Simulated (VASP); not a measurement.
# CaO (Fm-3m) in VASP: single point with PBE-based screened hybrid with 75 % exact exchange

Aim: the single point of CaO with PBE-based screened hybrid with 75 % exact exchange.

All numbers are computed with VASP 6.6.1; they aren't measurements. Logs are shortened: lines on timing, memory, paths and dates and some standing lists are left out, and cuts for length are marked.

### Step 1. The cell of the first run

It takes space group Fm-3m (No. 225, cubic). Conventional cell: a = 4.795 Å, b = 4.795 Å, c = 4.795 Å, α = 90.00°, β = 90.00°, γ = 90.00°. Ca (site symmetry m-3m) has 6 O at 2.40 Å within 3.2 Å. Within 3.2 Å of O (site symmetry m-3m) lie 6 Ca at 2.40 Å.

### Step 2. Single point, PBE-based screened hybrid with 75 % exact exchange

Contents of POSCAR:

```
CaO
1.0
    0.0000000000      2.3975501188      2.3975501188
    2.3975501188      0.0000000000      2.3975501188
    2.3975501188      2.3975501188      0.0000000000
Ca O
1 1
Direct
    0.0000000000      0.0000000000      0.0000000000
    0.5000000000      0.5000000000      0.5000000000
```

Contents of INCAR.step1:

```
PREC = Accurate ; ENCUT = 1000
EDIFF = 1E-5 ; ISMEAR = 0
SIGMA = 0.01 ; LREAL = False
LASPH = True ; NELM = 120
ALGO = Normal ; ISIF = 2
LWAVE = True ; LCHARG = False
GGA = PE ; NBANDS = 15
GGA_COMPAT = False
```

Contents of INCAR.step2:

```
PREC = Accurate ; ENCUT = 1000
EDIFF = 1E-6 ; ISMEAR = 0
SIGMA = 0.01 ; LREAL = False
LASPH = True ; NELM = 120
ALGO = Normal ; ISIF = 2
LWAVE = False ; LCHARG = False
GGA = PE ; LHFCALC = True
AEXX = 0.75 ; HFSCREEN = 0.5
PRECFOCK = Normal ; ISTART = 1
NBANDS = 15 ; GGA_COMPAT = False
```

Contents of KPOINTS:

```
regular mesh
0
Gamma
  4 4 4
```

Potentials or basis: VASP PAW PBE potentials, release 64 (Ca_sv, O_h).

Run with:

```console
$ cat potpaw_PBE.64/Ca_sv/POTCAR potpaw_PBE.64/O_h/POTCAR > POTCAR
$ cp INCAR.step1 INCAR
$ mpirun -np 1 vasp_std > vasp.out
$ cp INCAR.step2 INCAR
$ mpirun -np 1 vasp_std > vasp.out
```

OUTCAR:

```text
PREC = Accurate
   ENCUT = 1000
   EDIFF = 1E-6
   ISMEAR = 0
   LREAL = False
   LASPH = True
   NELM = 120
   ISIF = 2
   GGA = PE
   LHFCALC = True
   AEXX = 0.75
   HFSCREEN = 0.5
   PRECFOCK = Normal
   ISTART = 1

 ion  position               nearest neighbor table
   1  0.000  0.000  0.000-
   2  0.500  0.500  0.500-

  LATTYP: Found a face centered cubic cell.
 ALAT       =     4.7951002376

  Lattice vectors:

 A1 = (   0.0000000000,   2.3975501188,   2.3975501188)
 A2 = (   2.3975501188,   0.0000000000,   2.3975501188)
 A3 = (   2.3975501188,   2.3975501188,   0.0000000000)

Analysis of symmetry for initial positions (statically):
=====================================================================
 Subroutine PRICEL returns:
 Original cell was already a primitive cell.

 Routine SETGRP: Setting up the symmetry group for a
 face centered cubic supercell.

 Subroutine GETGRP returns: Found 48 space group operations
 (whereof 48 operations were pure point group operations)
 out of a pool of 48 trial point group operations.

The static configuration has the point symmetry O_h .

Analysis of symmetry for dynamics (positions and initial velocities):
=====================================================================
 Subroutine PRICEL returns:
 Original cell was already a primitive cell.

 Routine SETGRP: Setting up the symmetry group for a
 face centered cubic supercell.

 Subroutine GETGRP returns: Found 48 space group operations
 (whereof 48 operations were pure point group operations)
 out of a pool of 48 trial point group operations.

The dynamic configuration has the point symmetry O_h .

 Subroutine INISYM returns: Found 48 space group operations
 (whereof 48 operations are pure point group operations),
 and found     1 'primitive' translations

----------------------------------------------------------------------------------------

                                     Primitive cell

  volume of cell :      27.5634

  direct lattice vectors                    reciprocal lattice vectors
     0.000000000  2.397550119  2.397550119    -0.208546214  0.208546214  0.208546214
     2.397550119  0.000000000  2.397550119     0.208546214 -0.208546214  0.208546214
     2.397550119  2.397550119  0.000000000     0.208546214  0.208546214 -0.208546214

  length of vectors
     3.390647894  3.390647894  3.390647894     0.361212638  0.361212638  0.361212638

  position of ions in fractional coordinates (direct lattice)
     0.000000000  0.000000000  0.000000000
     0.500000000  0.500000000  0.500000000

  ion indices of the primitive-cell ions
   primitive index   ion index
                 1           1
                 2           2

----------------------------------------------------------------------------------------

 KPOINTS: regular mesh

Automatic generation of k-mesh.
 Grid dimensions read from file:
 generate k-points for:    4    4    4

 Generating k-lattice:

  Cartesian coordinates                     Fractional coordinates (reciprocal lattice)
    -0.052136553  0.052136553  0.052136553     0.250000000  0.000000000  0.000000000
     0.052136553 -0.052136553  0.052136553     0.000000000  0.250000000  0.000000000
     0.052136553  0.052136553 -0.052136553     0.000000000  0.000000000  0.250000000

  Length of vectors
     0.090303160  0.090303160  0.090303160

  Shift w.r.t. Gamma in fractional coordinates (k-lattice)
     0.000000000  0.000000000  0.000000000

 Subroutine IBZKPT returns following result:
 ===========================================

 Found      8 irreducible k-points:

 Following reciprocal coordinates:
            Coordinates               Weight
  0.000000  0.000000  0.000000      1.000000
  0.250000  0.000000  0.000000      8.000000
  0.500000  0.000000  0.000000      4.000000
  0.250000  0.250000  0.000000      6.000000
  0.500000  0.250000  0.000000     24.000000
 -0.250000  0.250000  0.000000     12.000000
  0.500000  0.500000  0.000000      3.000000
 -0.250000  0.500000  0.250000      6.000000
   k-points           NKPTS =      8   k-points in BZ     NKDIM =     64   number of bands    NBANDS=     15
   number of dos      NEDOS =    301   number of ions     NIONS =      2
   total plane-waves  NPLWV =  46656
   dimension x,y,z NGX =    36 NGY =   36 NGZ =   36
   dimension x,y,z NGXF=    72 NGYF=   72 NGZF=   72
   ions per type =               1   1
   NGX,Y,Z   is equivalent  to a cutoff of  17.65, 17.65, 17.65 a.u.
   NGXF,Y,Z  is equivalent  to a cutoff of  35.30, 35.30, 35.30 a.u.
 SYSTEM =  unknown system
   PREC   = accura    normal or accurate (medium, high low for compatibility)
   ISTART =      1    job   : 0-new  1-cont  2-samecut
   ICHARG =      0    charge: 1-file 2-atom 10-const
   ISPIN  =      1    spin polarized calculation?
   LNONCOLLINEAR =      F non collinear calculations
   LSORBIT =      F    spin-orbit coupling
   LASPH  =      T    aspherical Exc in radial PAW
   ENCUT  = 1000.0 eV  73.50 Ry    8.57 a.u.   8.74  8.74  8.74*2*pi/ulx,y,z
   NELM   =    120;   NELMIN=  2; NELMDL=  0     # of ELM steps
   EDIFF  = 0.1E-05   stopping-criterion for ELM
   LREAL  =      F    real-space projection
   EDIFFG = 0.1E-04   stopping-criterion for IOM
   NSW    =      0    number of steps for IOM
   IBRION =     -1    ionic relax: 0-MD 1-quasi-New 2-CG
   NFREE  =      0    steps in history (QN), initial steepest desc. (CG)
   ISIF   =      2    stress and relaxation
   ISYM   =      3    0-nonsym 1-usesym 2-fastsym
   POTIM  = 0.5000    time-step for ionic-motion
   TEBEG  =    0.0;   TEEND  =   0.0 temperature during run
   PSTRESS=    0.0 pullay stress
   NELECT =      16.0000    total number of electrons
   NUPDOWN=      -1.0000    fix difference up-down
   EMIN   =  10.00;   EMAX   =-10.00  energy-range for DOS
   EFERMI =   0.00;   METHOD = LEGACY
   ISMEAR =     0;   SIGMA  =   0.01  broadening in eV -4-tet -1-fermi 0-gaus
   EFERMI_NEDOS =   21; number of points for ismear=-14 and -15
   IALGO  =     38    algorithm
   IMIX   =      1    mixing-type and parameters
     AMIX     =   0.40;   BMIX     =  1.00
     AMIX_MAG =   1.60;   BMIX_MAG =  1.00
  volume/ion in A,a.u.               =      13.78        93.00
  Fermi-wavevector in a.u.,A,eV,Ry     =   1.365643  2.580691 25.374598  1.864980
  Thomas-Fermi vector in A             =   2.491853
   LORBIT       =      0    0 simple, 1 ext, 2 COOP (PROOUT), +10 PAW based schemes
   GGA     = PE    functional components
   LHFCALC =     T    Hartree Fock is set to
   PRECFOCK=normal    Normal, Fast or Accurate (Low or Medium for compatibility)
   ENCUT4O =  -1.0   cutoff for four orbital integrals eV
   NKREDX  =     1    reduce k-point grid by
   NKREDY  =     1    reduce k-point grid by
   NKREDZ  =     1    reduce k-point grid by
   AEXX    =    0.7500 exact exchange contribution
   HFSCREEN=    0.5000 screening length (either q_TF or 0.3 A-1)
   HFSCREENC=   0.5000 screening length for correlation (either q_TF or 0.3 A-1)
   ENCUTFOCK=  -1.0 apply spherical cutoff to Coloumb kernel
   IVDW    =     0    specifies the selected vdW correction
   LEPSILON=     F    determine dielectric tensor
   LRPA    =     F    only Hartree local field effects (RPA)
 non-spin polarized calculation
 Gauss-broadening in eV      SIGMA  =   0.01
  energy-cutoff  :     1000.00
  volume of cell :       27.56
 maximum number of plane-waves:      2006
 NGX is ok and might be reduce to    36

 number of electron      16.0000000 magnetization

 Free energy of the ion-electron system (eV)
  ---------------------------------------------------
  ext. energy  EPLUGINS =         0.00000000
  ---------------------------------------------------
  free energy    TOTEN  =       -17.21435936 eV

  energy without entropy =      -17.21435936  energy(sigma->0) =      -17.21435936

 E-fermi :   0.6514     XC(G=0):  -6.2068

 val. band max:        0.4915311285   @ k =   0.0000   0.0000   0.0000
 cond. band min:       7.2440022522   @ k =   0.5000   0.5000   0.0000
 fundamental gap:      6.7524711236
 Fermi energy:         0.6514403791

 k-point     1 :       0.0000    0.0000    0.0000
  band No.  band energies     occupation
      1     -43.7490      2.00000
      2     -20.3428      2.00000
      3     -20.3428      2.00000
      4     -20.3428      2.00000
      5     -18.9670      2.00000
      6       0.4915      2.00000
      7       0.4915      2.00000
      8       0.4915      2.00000
      9       8.0754      0.00000
     10      10.4896      0.00000
     11      10.4896      0.00000
     12      10.4897      0.00000
     13      12.3992      0.00000
     14      12.3992      0.00000
     15      18.6113      0.00000

 k-point     2 :       0.2500    0.0000    0.0000
  band No.  band energies     occupation
      1     -43.6930      2.00000
      2     -21.4124      2.00000
      3     -20.3634      2.00000
      4     -20.3634      2.00000
      5     -17.8330      2.00000
      6      -1.0784      2.00000
      7      -0.1714      2.00000
      8      -0.1714      2.00000
      9      10.1757      0.00000
     10      10.5280      0.00000
     11      11.6959      0.00000
     12      11.6959      0.00000
     13      13.9256      0.00000
     14      13.9256      0.00000
     15      20.6950      0.00000

 k-point     3 :       0.5000    0.0000    0.0000
  band No.  band energies     occupation
      1     -43.6365      2.00000
      2     -22.0372      2.00000
      3     -20.3837      2.00000
      4     -20.3837      2.00000
      5     -17.1355      2.00000
      6      -2.2921      2.00000
      7      -0.7421      2.00000
      8      -0.7421      2.00000
      9      11.2906      0.00000
     10      11.9591      0.00000
     11      13.2980      0.00000
     12      13.2980      0.00000
     13      15.9468      0.00000
     14      15.9468      0.00000
     15      19.4244      0.00000

 k-point     4 :       0.2500    0.2500    0.0000
  band No.  band energies     occupation
      1     -43.6755      2.00000
      2     -21.1996      2.00000
      3     -20.4667      2.00000
      4     -20.4667      2.00000
      5     -18.0650      2.00000
      6      -1.2856      2.00000
      7       0.1795      2.00000
      8       0.1795      2.00000
      9       8.5192      0.00000
     10      10.3345      0.00000
     11      12.8470      0.00000
     12      12.8470      0.00000
     13      13.1202      0.00000
     14      14.9976      0.00000
     15      22.2004      0.00000

 k-point     5 :       0.5000    0.2500    0.0000
  band No.  band energies     occupation
      1     -43.6200      2.00000
      2     -21.5263      2.00000
      3     -20.6193      2.00000
      4     -20.4892      2.00000
      5     -17.7866      2.00000
      6      -1.4015      2.00000
      7      -0.6325      2.00000
      8      -0.3462      2.00000
      9       9.1814      0.00000
     10      12.1025      0.00000
     11      13.7215      0.00000
     12      13.9838      0.00000
     13      14.9272      0.00000
     14      16.5281      0.00000
     15      18.6826      0.00000

 k-point     6 :      -0.2500    0.2500    0.0000
  band No.  band energies     occupation
      1     -43.6377      2.00000
      2     -21.6400      2.00000
      3     -20.6297      2.00000
      4     -20.3863      2.00000
      5     -17.5289      2.00000
      6      -1.7017      2.00000
      7      -0.6559      2.00000
      8      -0.3524      2.00000
      9      10.5335      0.00000
     10      11.3135      0.00000
     11      12.5789      0.00000
     12      13.1661      0.00000
     13      15.6898      0.00000
     14      15.8238      0.00000
     15      19.5899      0.00000

 k-point     7 :       0.5000    0.5000    0.0000
  band No.  band energies     occupation
      1     -43.6033      2.00000
      2     -20.9930      2.00000
      3     -20.5924      2.00000
      4     -20.5924      2.00000
      5     -18.7008      2.00000
      6      -0.9225      2.00000
      7       0.0652      2.00000
      8       0.0652      2.00000
      9       7.2440      0.00000
     10      12.6987      0.00000
     11      13.9754      0.00000
     12      14.9489      0.00000
     13      14.9489      0.00000
     14      15.3358      0.00000
     15      17.7785      0.00000

 k-point     8 :      -0.2500    0.5000    0.2500
  band No.  band energies     occupation
      1     -43.6022      2.00000
      2     -21.0903      2.00000
      3     -20.7933      2.00000
      4     -20.7933      2.00000
      5     -17.9732      2.00000
      6      -0.9009      2.00000
      7      -0.6076      2.00000
      8      -0.6076      2.00000
      9      10.3446      0.00000
     10      10.3446      0.00000
     11      13.2674      0.00000
     12      14.9599      0.00000
     13      15.3022      0.00000
     14      18.1313      0.00000
     15      19.1165      0.00000

------------------------ aborting loop because EDIFF is reached ----------------------------------------

  FORCE on cell =-STRESS in cart. coord.  units (eV):
  Direction    XX          YY          ZZ          XY          YZ          ZX
  --------------------------------------------------------------------------------------
  -------------------------------------------------------------------------------------
  Total       -0.4316510     -0.4316510     -0.4316510      0.0000000     -0.0000000      0.0000000
  in kB      -25.0905556    -25.0905556    -25.0905556      0.0000000     -0.0000000      0.0000000
  external PRESSURE =     -25.0905556 kB  Pullay stress =       0.0000000 kB

 VOLUME and BASIS-vectors are now :
 -----------------------------------------------------------------------------
  energy-cutoff  :     1000.00
  volume of cell :       27.56
      direct lattice vectors                 reciprocal lattice vectors
     0.000000000  2.397550119  2.397550119    -0.208546214  0.208546214  0.208546214
     2.397550119  0.000000000  2.397550119     0.208546214 -0.208546214  0.208546214
     2.397550119  2.397550119  0.000000000     0.208546214  0.208546214 -0.208546214

 POSITION                                       TOTAL-FORCE (eV/Angst)
 -----------------------------------------------------------------------------------
      0.00000      0.00000      0.00000        -0.000000     -0.000000     -0.000000
      2.39755      2.39755      2.39755         0.000000      0.000000      0.000000
 -----------------------------------------------------------------------------------
    total drift:                               -0.000000     -0.000000     -0.000001

  FREE ENERGIE OF THE ION-ELECTRON SYSTEM (eV)
  ---------------------------------------------------
  free  energy   TOTEN  =       -17.2143593558 eV

  energy  without entropy=      -17.2143593558  energy(sigma->0) =      -17.21435936
```

It took 17 min on 1 thread of AMD EPYC 7R43 (Zen 3), shared host; peak memory 0.26 GiB.

Results:

- Free energy: -17.2144 eV
- Pressure: -2.5 GPa
- Band gap on the k mesh: 6.75 eV (least direct gap 7.18 eV)

Levels at points of the mesh, in eV from the valence-band top:
| k point | band 6 | band 7 | band 8 | band 9 | band 10 | band 11 |
| --- | --- | --- | --- | --- | --- | --- |
| (0.00, 0.00, 0.00) | 0.00 | 0.00 | 0.00 | 7.58 | 10.00 | 10.00 |
| (0.50, 0.00, 0.00) | -2.78 | -1.23 | -1.23 | 10.80 | 11.47 | 12.81 |
| (0.50, 0.50, 0.00) | -1.41 | -0.43 | -0.43 | 6.75 | 12.21 | 13.48 |

Caveat: the k points lie up to 0.57 Å⁻¹ apart; the PAW data sets were made with another functional, which shifts forces and pressure a little.
